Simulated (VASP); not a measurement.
# Pd (P6_3/mmc) in VASP: further runs

Pd is run at these levels: r2SCAN; tasks: single point, relaxation of cell and atoms.

All numbers are computed with VASP 6.6.1; they aren't measurements. Logs are shortened: lines on timing, memory, paths and dates and some standing lists are left out, and cuts for length are marked.

### Step 1. The cell of the first run

The structure is hexagonal, space group P6_3/mmc (No. 194). Conventional cell: a = 2.754 Å, b = 2.754 Å, c = 9.107 Å, α = 90.00°, β = 90.00°, γ = 120.00°. Within 3.6 Å of Pd (site symmetry -3m) lie 12 Pd at 2.75 to 2.78 Å. Within 3.6 Å of Pd (site symmetry -6m2) lie 12 Pd at 2.75 to 2.78 Å.

This isn't the form of Pd at room conditions, which is fcc.

### Step 2. Single point, r2SCAN

POSCAR reads:

```
Pd
1.0
    2.7538219365      0.0000000000      0.0000000000
   -1.3769109682      2.3848797545      0.0000000000
    0.0000000000      0.0000000000      9.1071951584
Pd
4
Direct
    0.0000000000      0.0000000000      0.0000000000
    0.0000000000      0.0000000000      0.5000000000
    0.3333333333      0.6666666667      0.2500000000
    0.6666666667      0.3333333333      0.7500000000
```

INCAR.step1 reads:

```
SYSTEM = Pd
ALGO = Normal ; EDIFF = 1E-4
ENCUT = 520 ; GGA = PE
ISMEAR = 0 ; LASPH = .TRUE.
LCHARG = .FALSE. ; LREAL = .FALSE.
LWAVE = .TRUE. ; NBANDS = 28
NELM = 60 ; PREC = Accurate
SIGMA = 0.1
```

INCAR.step2 reads:

```
SYSTEM = Pd
ALGO = Normal ; EDIFF = 1E-6
ENCUT = 520 ; ISIF = 2
ISMEAR = 0 ; ISTART = 1
LASPH = .TRUE. ; LCHARG = .FALSE.
LMIXTAU = .TRUE. ; LREAL = .FALSE.
LWAVE = .FALSE. ; METAGGA = R2SCAN
NBANDS = 28 ; NELM = 60
PREC = Accurate ; SIGMA = 0.1
```

KPOINTS reads:

```
k-points
0
G
  18 18 6
  0 0 0
```

Potentials or basis: VASP PAW PBE potentials, release 64 (Pd).

Started as:

```console
$ cat potpaw_PBE.64/Pd/POTCAR > POTCAR
$ cp INCAR.step1 INCAR
$ mpirun -np 1 vasp_std > vasp.out
$ cp INCAR.step2 INCAR
$ mpirun -np 1 vasp_std > vasp.out
```

OUTCAR:

```text
SYSTEM = Pd
   EDIFF = 1E-6
   ENCUT = 520
   ISIF = 2
   ISMEAR = 0
   ISTART = 1
   LASPH = .TRUE.
   LREAL = .FALSE.
   METAGGA = R2SCAN
   NELM = 60
   PREC = Accurate

 ion  position               nearest neighbor table
   1  0.000  0.000  0.000-   3 2.78   4 2.78   3 2.78   4 2.78   4 2.78   3 2.78
   2  0.000  0.000  0.500-   3 2.78   4 2.78   3 2.78   4 2.78   4 2.78   3 2.78
   3  0.333  0.667  0.250-   1 2.78   2 2.78   1 2.78   2 2.78   1 2.78   2 2.78
   4  0.667  0.333  0.750-   1 2.78   2 2.78   1 2.78   2 2.78   1 2.78   2 2.78

  LATTYP: Found a hexagonal cell.
 ALAT       =     2.7538219365
 C/A-ratio  =     3.3071111235

  Lattice vectors:

 A1 = (   2.7538219365,   0.0000000000,   0.0000000000)
 A2 = (  -1.3769109682,   2.3848797545,   0.0000000000)
 A3 = (   0.0000000000,   0.0000000000,   9.1071951584)

Analysis of symmetry for initial positions (statically):
=====================================================================
 Subroutine PRICEL returns:
 Original cell was already a primitive cell.

 Routine SETGRP: Setting up the symmetry group for a
 hexagonal supercell.

 Subroutine GETGRP returns: Found 24 space group operations
 (whereof 12 operations were pure point group operations)
 out of a pool of 24 trial point group operations.

The static configuration has the point symmetry D_3d.
 The point group associated with its full space group is D_6h.

Analysis of symmetry for dynamics (positions and initial velocities):
=====================================================================
 Subroutine PRICEL returns:
 Original cell was already a primitive cell.

 Routine SETGRP: Setting up the symmetry group for a
 hexagonal supercell.

 Subroutine GETGRP returns: Found 24 space group operations
 (whereof 12 operations were pure point group operations)
 out of a pool of 24 trial point group operations.

The dynamic configuration has the point symmetry D_3d.
 The point group associated with its full space group is D_6h.

 Subroutine INISYM returns: Found 24 space group operations
 (whereof 12 operations are pure point group operations),
 and found     1 'primitive' translations

----------------------------------------------------------------------------------------

                                     Primitive cell

[... 90 lines left out ...]
   LSORBIT =      F    spin-orbit coupling
   LASPH  =      T    aspherical Exc in radial PAW
   ENCUT  =  520.0 eV  38.22 Ry    6.18 a.u.   5.12  5.12 16.93*2*pi/ulx,y,z
   NELM   =     60;   NELMIN=  2; NELMDL=  0     # of ELM steps
   EDIFF  = 0.1E-05   stopping-criterion for ELM
   LREAL  =      F    real-space projection
   EDIFFG = 0.1E-04   stopping-criterion for IOM
   NSW    =      0    number of steps for IOM
   IBRION =     -1    ionic relax: 0-MD 1-quasi-New 2-CG
   NFREE  =      0    steps in history (QN), initial steepest desc. (CG)
   ISIF   =      2    stress and relaxation
   ISYM   =      2    0-nonsym 1-usesym 2-fastsym
   POTIM  = 0.5000    time-step for ionic-motion
   TEBEG  =    0.0;   TEEND  =   0.0 temperature during run
   PSTRESS=    0.0 pullay stress
   NELECT =      40.0000    total number of electrons
   NUPDOWN=      -1.0000    fix difference up-down
   EMIN   =  10.00;   EMAX   =-10.00  energy-range for DOS
   EFERMI =   0.00;   METHOD = LEGACY
   ISMEAR =     0;   SIGMA  =   0.10  broadening in eV -4-tet -1-fermi 0-gaus
   EFERMI_NEDOS =   21; number of points for ismear=-14 and -15
   IALGO  =     38    algorithm
   IMIX   =      4    mixing-type and parameters
     AMIX     =   0.40;   BMIX     =  1.00
     AMIX_MAG =   1.60;   BMIX_MAG =  1.00
  volume/ion in A,a.u.               =      14.95       100.91
  Fermi-wavevector in a.u.,A,eV,Ry     =   1.431636  2.705399 27.886237  2.049581
  Thomas-Fermi vector in A             =   2.551351
   LORBIT       =      0    0 simple, 1 ext, 2 COOP (PROOUT), +10 PAW based schemes
   METAGGA = R2SCAN    functional components
   LHFCALC =     F    Hartree Fock is set to
   AEXX    =    0.0000 exact exchange contribution
   IVDW    =     0    specifies the selected vdW correction
   LEPSILON=     F    determine dielectric tensor
   LRPA    =     F    only Hartree local field effects (RPA)
 non-spin polarized calculation
 Gauss-broadening in eV      SIGMA  =   0.10
  energy-cutoff  :      520.00
  volume of cell :       59.81
 maximum number of plane-waves:      1635
   NGX = 11   NGY = 11   NGZ = 33

 number of electron      40.0000004 magnetization

 Free energy of the ion-electron system (eV)
  ---------------------------------------------------
  ext. energy  EPLUGINS =         0.00000000
  ---------------------------------------------------
  free energy    TOTEN  =       -91.74850965 eV

  energy without entropy =      -91.70240038  energy(sigma->0) =      -91.72545501

 E-fermi :   9.3971     XC(G=0): -14.0275

 val. band max:        9.3965884528   @ k =   0.2222   0.1111   0.3333
 cond. band min:       9.4009449790   @ k =   0.2778   0.1667   0.3333
 fundamental gap:      0.0043565261
 Fermi energy:         9.3970694494

 k-point     1 :       0.0000    0.0000    0.0000
  band No.  band energies     occupation
      1       2.3021      2.00000
      2       3.9478      2.00000
      3       3.9535      2.00000
      4       4.0604      2.00000
      5       6.4589      2.00000
      6       6.4846      2.00000
[... 733 lines left out ...]
     27      20.0951      0.00000
     28      20.6757      0.00000

 [... further k-points ...]

------------------------ aborting loop because EDIFF is reached ----------------------------------------

  FORCE on cell =-STRESS in cart. coord.  units (eV):
  Direction    XX          YY          ZZ          XY          YZ          ZX
  --------------------------------------------------------------------------------------
  -------------------------------------------------------------------------------------
  Total        0.2440288      0.2440288      0.2431717      0.0000000     -0.0000000      0.0000000
  in kB        6.5367918      6.5367918      6.5138329      0.0000000     -0.0000000      0.0000000
  external PRESSURE =       6.5291388 kB  Pullay stress =       0.0000000 kB

 VOLUME and BASIS-vectors are now :
 -----------------------------------------------------------------------------
  energy-cutoff  :      520.00
  volume of cell :       59.81
      direct lattice vectors                 reciprocal lattice vectors
     2.753821937  0.000000000  0.000000000     0.363131685  0.209654176  0.000000000
    -1.376910968  2.384879755  0.000000000     0.000000000  0.419308352  0.000000000
     0.000000000  0.000000000  9.107195158     0.000000000  0.000000000  0.109803291

 POSITION                                       TOTAL-FORCE (eV/Angst)
 -----------------------------------------------------------------------------------
      0.00000      0.00000      0.00000        -0.000000      0.000000      0.000000
      0.00000      0.00000      4.55360        -0.000000      0.000000      0.000000
     -0.00000      1.58992      2.27680         0.000000     -0.000000     -0.000000
      1.37691      0.79496      6.83040        -0.000000      0.000000      0.000000
 -----------------------------------------------------------------------------------
    total drift:                                0.000000     -0.000000      0.000000

  FREE ENERGIE OF THE ION-ELECTRON SYSTEM (eV)
  ---------------------------------------------------
  free  energy   TOTEN  =       -91.7485096465 eV

  energy  without entropy=      -91.7024003834  energy(sigma->0) =      -91.72545501
```

It took 10 min on 1 thread of AMD EPYC 9R45 (Zen 5), shared host; peak memory 0.28 GiB.

Results:

```
Free energy            : -91.7485 eV
Pressure               : 0.7 GPa
Band gap on the k mesh : zero (bands 20 and 21 overlap by 0.98 eV)
```

Levels at points of the mesh, in eV from the Fermi level:
```tsv
k point	band 17	band 18	band 19	band 20	band 21	band 22	band 23	band 24
(0.00, 0.00, 0.00)	-1.56	-1.09	-1.09	-0.73	-0.73	-0.15	-0.15	1.20
(0.50, 0.00, 0.00)	0.08	0.18	0.19	0.21	1.74	2.71	3.98	4.47
(0.00, 0.00, 0.50)	-1.34	-1.34	-0.76	-0.76	-0.40	-0.40	-0.40	-0.40
(0.50, 0.00, 0.50)	0.02	0.02	0.18	0.18	2.71	2.71	4.14	4.14
```

Caveat: the PAW data sets were made with another functional, which shifts forces and pressure a little.

### Step 3. Relaxation of cell and atoms, r2SCAN

This run uses another cell than the first one, of 15.88 Å³/atom.

POSCAR reads:

```
Pd
1.0
    2.8211160836      0.0000000000      0.0000000000
   -1.4105580418      2.4431581954      0.0000000000
    0.0000000000      0.0000000000      9.2146489525
Pd
4
Direct
    0.0000000000      0.0000000000      0.0000000000
    0.0000000000      0.0000000000      0.5000000000
    0.3333333333      0.6666666667      0.2500000000
    0.6666666667      0.3333333333      0.7500000000
```

INCAR.step1 reads:

```
SYSTEM = Pd
  PREC = Accurate
  ENCUT = 600
  ISMEAR = 0
  SIGMA = 0.1
  LREAL = .False.
  LASPH = .True.
  NELM = 100
  GGA = PE
  ALGO = Normal
  EDIFF = 1E-4
  LWAVE = .True.
  LCHARG = .False.
```

INCAR.step2 reads:

```
SYSTEM = Pd
  PREC = Accurate
  ENCUT = 600
  EDIFF = 1E-6
  ISMEAR = 0
  SIGMA = 0.1
  LREAL = .False.
  LASPH = .True.
  NELM = 100
  ALGO = Normal
  ISIF = 3
  LWAVE = .False.
  LCHARG = .False.
  METAGGA = R2SCAN
  LMIXTAU = .True.
  IBRION = 2
  NSW = 80
  EDIFFG = -0.05
  ISTART = 1
```

KPOINTS reads:

```
regular mesh
0
Gamma
  12 12 2
  0 0 0
```

Potentials or basis: VASP PAW PBE potentials, release 64 (Pd).

Started as:

```console
$ cat potpaw_PBE.64/Pd/POTCAR > POTCAR
$ cp INCAR.step1 INCAR
$ mpirun -np 1 vasp_std > vasp.out
$ cp INCAR.step2 INCAR
$ mpirun -np 1 vasp_std > vasp.out
```

It took 10 min on 1 thread of AMD EPYC 9R45 (Zen 5), shared host; peak memory 0.23 GiB.

It converged, with:

| Property | Result |
| --- | --- |
| Free energy | -91.7602 eV |
| Relaxed volume | 15.01 Å³/atom |
| Relaxed cell | a = 2.767 Å, b = 2.767 Å, c = 9.057 Å, α = 90.00°, β = 90.00°, γ = 120.00° |
| Space group after relaxing (to 0.1 Å) | P6_3/mmc (No. 194) |
| Energy gained by relaxing | 26.6 meV/atom |
| Ionic steps | 3 |
| Pressure after relaxing | -0.2 GPa |

Stress tensor (GPa, compression positive):
```
-0.44  0.00  0.00
 0.00 -0.44  0.00
 0.00  0.00  0.39
```

Step by step:
```csv
step,energy change (eV),largest force (eV/Å),pressure (GPa),volume (Å³)
1,0.0000,0.0000,-9.05,63.51
2,0.1117,0.0000,17.41,55.62
3,-0.1066,0.0000,-0.16,60.04
```

Final structure:
```xyz
4
Lattice="2.7669 0.0000 0.0000 -1.3834 2.3962 0.0000 0.0000 0.0000 9.0566" Properties=species:S:1:pos:R:3 pbc="T T T"
Pd    0.0000    0.0000    0.0000
Pd    0.0000    0.0000    4.5283
Pd    0.0000    1.5975    2.2642
Pd    1.3834    0.7987    6.7925
```

Levels at points of the mesh, in eV from the Fermi level:
| k point | band 17 | band 18 | band 19 | band 20 | band 21 | band 22 | band 23 | band 24 |
| --- | --- | --- | --- | --- | --- | --- | --- | --- |
| (0.00, 0.00, 0.00) | -1.58 | -1.10 | -1.10 | -0.73 | -0.73 | -0.14 | -0.14 | 1.30 |
| (0.50, 0.00, 0.00) | 0.07 | 0.18 | 0.19 | 0.22 | 1.74 | 2.71 | 3.96 | 4.44 |
| (0.00, 0.00, 0.50) | -1.34 | -1.34 | -0.69 | -0.69 | -0.39 | -0.39 | -0.39 | -0.39 |
| (0.50, 0.00, 0.50) | 0.00 | 0.00 | 0.17 | 0.17 | 2.70 | 2.70 | 4.13 | 4.13 |

Caveat: the highest band is partly filled, so the run has too few bands; the PAW data sets were made with another functional, which shifts forces and pressure a little.
